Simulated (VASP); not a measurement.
# CdHgS2 (P-4m2) in VASP: single point with PBE

Aim: the single point of CdHgS2 with PBE.

Program: VASP 6.6.1. These are calculated values, not measurements. Logs are shortened: lines on timing, memory, paths and dates and some standing lists are left out, and cuts for length are marked.

**1. The cell of the first run**

The structure is tetragonal, space group P-4m2 (No. 115). The conventional cell has a = 4.219 Å, b = 4.219 Å, c = 5.940 Å, α = 90.00°, β = 90.00°, γ = 90.00°. Cd (site symmetry -4m2) has 4 S at 2.57 Å within 3.4 Å. Within 3.4 Å of Hg (site symmetry -4m2) lie 4 S at 2.59 Å. S (site symmetry 2mm) has 2 Cd at 2.57 Å and 2 Hg at 2.59 Å within 3.4 Å.

**2. Single point, PBE**

POSCAR reads:

```
CdHgS2
1.0
    4.2192778294      0.0000000000      0.0000000000
    0.0000000000      4.2192778294      0.0000000000
    0.0000000000      0.0000000000      5.9403673178
Cd Hg S
1 1 2
Direct
    0.0000000000      0.0000000000      0.0000000000
    0.5000000000      0.5000000000      0.5000000000
    0.5000000000      0.0000000000      0.2465115816
    0.0000000000      0.5000000000      0.7534884184
```

INCAR.step1 reads:

```
SYSTEM = CdHgS2
ALGO = Normal
EDIFF = 1E-6
ENCUT = 520
GGA = PE
ISIF = 2
ISMEAR = 0
LASPH = .True.
LCHARG = .True.
LREAL = .False.
LWAVE = .False.
NBANDS = 26
NELM = 60
PREC = Accurate
SIGMA = 0.01
```

KPOINTS.step1 reads:

```
k-points
0
Gamma
  8 8 6
  0 0 0
```

INCAR.step2 reads:

```
SYSTEM = CdHgS2
ALGO = Normal
EDIFF = 1E-6
ENCUT = 520
GGA = PE
ICHARG = 11
ISIF = 2
ISMEAR = -5
LASPH = .True.
LCHARG = .False.
LORBIT = 11
LREAL = .False.
LWAVE = .False.
NBANDS = 26
NEDOS = 2001
NELM = 60
PREC = Accurate
SIGMA = 0.01
```

KPOINTS.step2 reads:

```
k-points
0
Gamma
  12 12 9
  0 0 0
```

Potentials or basis: VASP PAW PBE potentials, release 64 (Cd, Hg, S).

Run with:

```bash
$ cat potpaw_PBE.64/Cd/POTCAR potpaw_PBE.64/Hg/POTCAR potpaw_PBE.64/S/POTCAR > POTCAR
$ cp INCAR.step1 INCAR
$ cp KPOINTS.step1 KPOINTS
$ mpirun -np 1 vasp_std > vasp.out
$ cp INCAR.step2 INCAR
$ cp KPOINTS.step2 KPOINTS
$ mpirun -np 1 vasp_std > vasp.out
```

OUTCAR:

```text
SYSTEM = CdHgS2
   EDIFF = 1E-6
   ENCUT = 520
   GGA = PE
   ICHARG = 11
   ISIF = 2
   ISMEAR = -5
   LASPH = .True.
   LORBIT = 11
   LREAL = .False.
   NELM = 60
   PREC = Accurate

 ion  position               nearest neighbor table
   1  0.000  0.000  0.000-   3 2.57   4 2.57   4 2.57   3 2.57
   2  0.500  0.500  0.500-   3 2.59   4 2.59   3 2.59   4 2.59
   3  0.500  0.000  0.247-   1 2.57   1 2.57   2 2.59   2 2.59
   4  0.000  0.500  0.753-   1 2.57   1 2.57   2 2.59   2 2.59

  LATTYP: Found a simple tetragonal cell.
 ALAT       =     4.2192778294
 C/A-ratio  =     1.4079109170

  Lattice vectors:

 A1 = (   4.2192778294,   0.0000000000,   0.0000000000)
 A2 = (   0.0000000000,   4.2192778294,   0.0000000000)
 A3 = (   0.0000000000,   0.0000000000,   5.9403673178)

Analysis of symmetry for initial positions (statically):
=====================================================================
 Subroutine PRICEL returns:
 Original cell was already a primitive cell.

 Routine SETGRP: Setting up the symmetry group for a
 simple tetragonal supercell.

 Subroutine GETGRP returns: Found  8 space group operations
 (whereof  8 operations were pure point group operations)
 out of a pool of 16 trial point group operations.

The static configuration has the point symmetry D_2d.

Analysis of symmetry for dynamics (positions and initial velocities):
=====================================================================
 Subroutine PRICEL returns:
 Original cell was already a primitive cell.

 Routine SETGRP: Setting up the symmetry group for a
 simple tetragonal supercell.

 Subroutine GETGRP returns: Found  8 space group operations
 (whereof  8 operations were pure point group operations)
 out of a pool of 16 trial point group operations.

The dynamic configuration has the point symmetry D_2d.

 Subroutine INISYM returns: Found  8 space group operations
 (whereof  8 operations are pure point group operations),
 and found     1 'primitive' translations

----------------------------------------------------------------------------------------

                                     Primitive cell

  volume of cell :     105.7522

  direct lattice vectors                    reciprocal lattice vectors
     4.219277829  0.000000000  0.000000000     0.237007384  0.000000000  0.000000000
     0.000000000  4.219277829  0.000000000     0.000000000  0.237007384  0.000000000
     0.000000000  0.000000000  5.940367318     0.000000000  0.000000000  0.168339759

  length of vectors
     4.219277829  4.219277829  5.940367318     0.237007384  0.237007384  0.168339759

  position of ions in fractional coordinates (direct lattice)
     0.000000000  0.000000000  0.000000000
     0.500000000  0.500000000  0.500000000
     0.500000000  0.000000000  0.246511582
     0.000000000  0.500000000  0.753488418

  ion indices of the primitive-cell ions
   primitive index   ion index
                 1           1
                 2           2
                 3           3
                 4           4

----------------------------------------------------------------------------------------

 KPOINTS: k-points

Automatic generation of k-mesh.
 Grid dimensions read from file:
 generate k-points for:   12   12    9

 Generating k-lattice:

  Cartesian coordinates                     Fractional coordinates (reciprocal lattice)
     0.019750615  0.000000000  0.000000000     0.083333333  0.000000000  0.000000000
     0.000000000  0.019750615  0.000000000     0.000000000  0.083333333  0.000000000
     0.000000000  0.000000000  0.018704418     0.000000000  0.000000000  0.111111111

  Length of vectors
     0.019750615  0.019750615  0.018704418

  Shift w.r.t. Gamma in fractional coordinates (k-lattice)
     0.000000000  0.000000000  0.000000000

 TETIRR: Found   1950 inequivalent tetrahedra from     7776

 Subroutine IBZKPT returns following result:
 ===========================================

 Found    140 irreducible k-points:

 Following reciprocal coordinates:
            Coordinates               Weight
  0.000000  0.000000  0.000000      1.000000
  0.083333  0.000000  0.000000      4.000000
  0.166667  0.000000  0.000000      4.000000
  0.250000  0.000000  0.000000      4.000000
  0.333333  0.000000  0.000000      4.000000
  0.416667  0.000000  0.000000      4.000000
[... 16 lines left out ...]
  0.333333  0.333333  0.000000      4.000000
  0.416667  0.333333  0.000000      8.000000
 [... further k-points ...]
   k-points           NKPTS =    140   k-points in BZ     NKDIM =    140   number of bands    NBANDS=     26
   number of dos      NEDOS =   2001   number of ions     NIONS =      4
   total plane-waves  NPLWV =  49152
   dimension x,y,z NGX =    32 NGY =   32 NGZ =   48
   dimension x,y,z NGXF=    64 NGYF=   64 NGZF=   96
   ions per type =               1   1   2
   NGX,Y,Z   is equivalent  to a cutoff of  12.61, 12.61, 13.43 a.u.
   NGXF,Y,Z  is equivalent  to a cutoff of  25.22, 25.22, 26.87 a.u.
 SYSTEM =  CdHgS2
   PREC   = accura    normal or accurate (medium, high low for compatibility)
   ISTART =      0    job   : 0-new  1-cont  2-samecut
   ICHARG =     11    charge: 1-file 2-atom 10-const
   ISPIN  =      1    spin polarized calculation?
   LNONCOLLINEAR =      F non collinear calculations
   LSORBIT =      F    spin-orbit coupling
   LASPH  =      T    aspherical Exc in radial PAW
   ENCUT  =  520.0 eV  38.22 Ry    6.18 a.u.   7.85  7.85 11.05*2*pi/ulx,y,z
   NELM   =     60;   NELMIN=  2; NELMDL=  0     # of ELM steps
   EDIFF  = 0.1E-05   stopping-criterion for ELM
   LREAL  =      F    real-space projection
   EDIFFG = 0.1E-04   stopping-criterion for IOM
   NSW    =      0    number of steps for IOM
   IBRION =     -1    ionic relax: 0-MD 1-quasi-New 2-CG
   NFREE  =      0    steps in history (QN), initial steepest desc. (CG)
   ISIF   =      2    stress and relaxation
   ISYM   =      2    0-nonsym 1-usesym 2-fastsym
   POTIM  = 0.5000    time-step for ionic-motion
   TEBEG  =    0.0;   TEEND  =   0.0 temperature during run
   PSTRESS=    0.0 pullay stress
   NELECT =      36.0000    total number of electrons
   NUPDOWN=      -1.0000    fix difference up-down
   EMIN   =  10.00;   EMAX   =-10.00  energy-range for DOS
   EFERMI =   0.00;   METHOD = LEGACY
   ISMEAR =    -5;   SIGMA  =   0.01  broadening in eV -4-tet -1-fermi 0-gaus
   EFERMI_NEDOS =   21; number of points for ismear=-14 and -15
   IALGO  =     38    algorithm
   IMIX   =      4    mixing-type and parameters
     AMIX     =   0.40;   BMIX     =  1.00
     AMIX_MAG =   1.60;   BMIX_MAG =  1.00
  volume/ion in A,a.u.               =      26.44       178.41
  Fermi-wavevector in a.u.,A,eV,Ry     =   1.143087  2.160121 17.778013  1.306647
  Thomas-Fermi vector in A             =   2.279783
   LORBIT       =     11    0 simple, 1 ext, 2 COOP (PROOUT), +10 PAW based schemes
   GGA     = PE    functional components
   LHFCALC =     F    Hartree Fock is set to
   AEXX    =    0.0000 exact exchange contribution
   IVDW    =     0    specifies the selected vdW correction
   LEPSILON=     F    determine dielectric tensor
   LRPA    =     F    only Hartree local field effects (RPA)
 non-spin polarized calculation
 Fermi weights with tetrahedron method with Bloechl corrections
  energy-cutoff  :      520.00
  volume of cell :      105.75
 maximum number of plane-waves:      2874
 NGX is ok and might be reduce to    32

 number of electron      36.0000012 magnetization

 Free energy of the ion-electron system (eV)
  ---------------------------------------------------
  ext. energy  EPLUGINS =         0.00000000
  ---------------------------------------------------
  free energy    TOTEN  =       -10.69056529 eV

  energy without entropy =      -10.69056529  energy(sigma->0) =      -10.69056529

 E-fermi :   1.2052     XC(G=0):  -8.9462

 val. band max:        1.1979181225   @ k =   0.0000   0.0000   0.0000
 cond. band min:       1.4218466261   @ k =   0.0000   0.0000   0.0000
 fundamental gap:      0.2239285035
 Fermi energy:         1.2051884323

 k-point     1 :       0.0000    0.0000    0.0000
  band No.  band energies     occupation
      1     -11.2494      2.00000
      2     -10.6853      2.00000
      3      -6.4811      2.00000
      4      -6.4811      2.00000
      5      -6.3279      2.00000
      6      -6.3151      2.00000
[... 18 lines left out ...]
     25       9.9064      0.00000
     26      11.3891      0.00000

 k-point     2 :       0.0833    0.0000    0.0000
  band No.  band energies     occupation
      1     -11.2307      2.00000
      2     -10.6857      2.00000
      3      -6.4791      2.00000
      4      -6.4788      2.00000
      5      -6.3170      2.00000
      6      -6.3061      2.00000
[... 18 lines left out ...]
     25       9.8293      0.00000
     26      11.0841      0.00000

 k-point     3 :       0.1667    0.0000    0.0000
  band No.  band energies     occupation
      1     -11.1777      2.00000
      2     -10.6885      2.00000
      3      -6.4736      2.00000
      4      -6.4688      2.00000
      5      -6.2947      2.00000
      6      -6.2758      2.00000
[... 572 lines left out ...]
 k-point    23 :       0.3333    0.3333    0.0000
  band No.  band energies     occupation
      1     -10.8287      2.00000
      2     -10.6878      2.00000
      3      -6.3883      2.00000
      4      -6.3254      2.00000
      5      -6.2698      2.00000
      6      -6.1531      2.00000
[... 18 lines left out ...]
     25       9.4061      0.00000
     26       9.9114      0.00000

 k-point    24 :       0.4167    0.3333    0.0000
  band No.  band energies     occupation
      1     -10.7688      2.00000
      2     -10.6955      2.00000
      3      -6.3681      2.00000
      4      -6.3280      2.00000
      5      -6.2519      2.00000
      6      -6.1295      2.00000
[... 18 lines left out ...]
     25      10.0456      0.00000
     26      10.4143      0.00000

 [... further k-points ...]

------------------------ aborting loop because EDIFF is reached ----------------------------------------

  FORCE on cell =-STRESS in cart. coord.  units (eV):
  Direction    XX          YY          ZZ          XY          YZ          ZX
  --------------------------------------------------------------------------------------
  -------------------------------------------------------------------------------------
  Total        0.1712376      0.1712376      0.1813896      0.0000000      0.0000000      0.0000000
  in kB        2.5942992      2.5942992      2.7481063      0.0000000      0.0000000      0.0000000
  external PRESSURE =       2.6455682 kB  Pullay stress =       0.0000000 kB

 VOLUME and BASIS-vectors are now :
 -----------------------------------------------------------------------------
  energy-cutoff  :      520.00
  volume of cell :      105.75
      direct lattice vectors                 reciprocal lattice vectors
     4.219277829  0.000000000  0.000000000     0.237007384  0.000000000  0.000000000
     0.000000000  4.219277829  0.000000000     0.000000000  0.237007384  0.000000000
     0.000000000  0.000000000  5.940367318     0.000000000  0.000000000  0.168339759

 POSITION                                       TOTAL-FORCE (eV/Angst)
 -----------------------------------------------------------------------------------
      0.00000      0.00000      0.00000         0.000000      0.000000      0.000000
      2.10964      2.10964      2.97018         0.000000     -0.000000      0.000000
      2.10964      0.00000      1.46437         0.000000      0.000000     -0.007646
      0.00000      2.10964      4.47600         0.000000      0.000000      0.007646
 -----------------------------------------------------------------------------------
    total drift:                                0.000000      0.000000     -0.000000

  FREE ENERGIE OF THE ION-ELECTRON SYSTEM (eV)
  ---------------------------------------------------
  free  energy   TOTEN  =       -10.6905652882 eV

  energy  without entropy=      -10.6905652882  energy(sigma->0) =      -10.69056529

 total charge

# of ion       s       p       d       tot
------------------------------------------
    1        0.421   0.297   9.562  10.280
    2        0.662   0.376   9.408  10.445
    3        1.335   2.340   0.000   3.675
    4        1.335   2.340   0.000   3.675
--------------------------------------------------
tot          3.752   5.354  18.970  28.075
```

Run time: 3.9 min. Hardware: 1 thread of AMD EPYC 7R13 (Zen 3), shared host; peak memory 0.46 GiB.

Results:

| Property | Result |
| --- | --- |
| Valence electrons inside the program's atomic spheres | Cd 10.28; Hg 10.45; S 3.67 |

Caveat: spin-orbit coupling is left out, which moves the levels of the heavy elements.
